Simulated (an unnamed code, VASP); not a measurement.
**One calculation of CdS4, two programs**

INCAR

```
PREC     = Accurate       # precision mode
ENCUT    = 600            # plane-wave cutoff, eV
EDIFF    = 1E-6           # SCF threshold, eV
ISMEAR   = 0              # smearing method
SIGMA    = 0.1            # smearing width, eV
LREAL    = False          # projectors in reciprocal space
LASPH    = True           # aspherical terms in the spheres
NELM     = 100            # most SCF steps
ALGO     = Normal         # electronic algorithm
ISIF     = 3              # what is computed and relaxed
LWAVE    = False          # write WAVECAR
LCHARG   = False          # write CHGCAR
GGA      = PE             # functional
IBRION   = 2              # ionic algorithm
NSW      = 100            # ionic steps
EDIFFG   = -0.01          # ionic threshold
```

Contents of KPOINTS:

```
Automatic mesh
0
Gamma
  8 8 8
```

The input POSCAR:

```
CdS4
1.0
    4.8322574364      0.0000000000      0.0000000000
    0.0000000000      4.8322574364      0.0000000000
    0.0000000000      0.0000000000      5.0142961376
Cd S
1 4
Direct
    0.0000000000      0.0000000000      0.5000000000
    0.0000000000      0.5000000000      0.1972820693
    0.5000000000      0.0000000000      0.1972820693
    0.0000000000      0.5000000000      0.8027179307
    0.5000000000      0.0000000000      0.8027179307
```

Input for the unnamed code:

```yaml
crystal:
  lattice:
    - [4.8322574364, 0.0, 0.0]
    - [0.0, 4.8322574364, 0.0]
    - [0.0, 0.0, 5.0142961376]
  atoms:
    - { symbol: Cd, position: [0.0, 0.0, 0.5] }
    - { symbol: S, position: [0.0, 0.5, 0.1972820693] }
    - { symbol: S, position: [0.5, 0.0, 0.1972820693] }
    - { symbol: S, position: [0.0, 0.5, 0.8027179307] }
    - { symbol: S, position: [0.5, 0.0, 0.8027179307] }
basis:
  ecutwfc: 420
kpoints:
  mp_grid: { grid: [8, 8, 8] }
hamiltonian:
  xc: pbe
scf:
  occupations: { method: gaussian, width: 0.1 }
output:
  forces: true
  stress: true
  eigenvalues: true
  write_density: true
  write_potential: true
  elf: true
  volumetric_format: npy
relax:
  adjacent_minimum: "off"
  f_tol: 0.01
  max_steps: 80
  cell: { stress_tol: 0.05 }
```

Alike in both runs: task relaxation of cell and atoms; functional PBE; k mesh 8 × 8 × 8; occupations gaussian, width 0.1 eV; no spin polarisation.

|  | VASP | unnamed code |
| --- | --- | --- |
| version | VASP 6.6.1 | unnamed code |
| potentials or method | VASP PAW PBE potentials, release 64 (Cd, S) | scalar-relativistic, plane waves, PAW |
| plane-wave cutoff (eV) | 600 | 420 |
| valence electrons in the cell | 36 | 44 |

|  | VASP | unnamed code | unnamed code less VASP |
| --- | --- | --- | --- |
| gap on the k mesh at the Fermi level, each at its own relaxed structure (eV) | none | none | - |
| relaxed volume (Å³/atom) | 23.44 | 23.37 | -0.071 |
| relaxed length of the cell vector where the two differ most in proportion (Å) | 4.996 | 4.989 | -0.0062 |

A gap of «none» marks a metal or a gap that the smearing closes. VASP's potentials hold 36 valence electrons a cell and the unnamed code's 44, so a difference there can come from the potentials and not from the codes.

Cost of the runs:

|  | unnamed code | VASP |
| --- | --- | --- |
| wall time | 52 s | not given |
| run on | 1 thread | 1 core |
| processor | Intel Xeon Platinum 8259CL (Skylake/Cascade Lake) | Intel Xeon Platinum 8488C (Sapphire Rapids) |
| launch command | `dft run input.yaml --threads 1 --pin off --max-ram 2560MiB --backend cpu --events-out ev --progress --plain --runs-dir out` | `mpirun -np 1 vasp_std > vasp.out` |

Each run was timed once on a shared host, so it is rough. The unnamed code's time covers its whole relaxation, of 4 steps. The unnamed code was a development build.
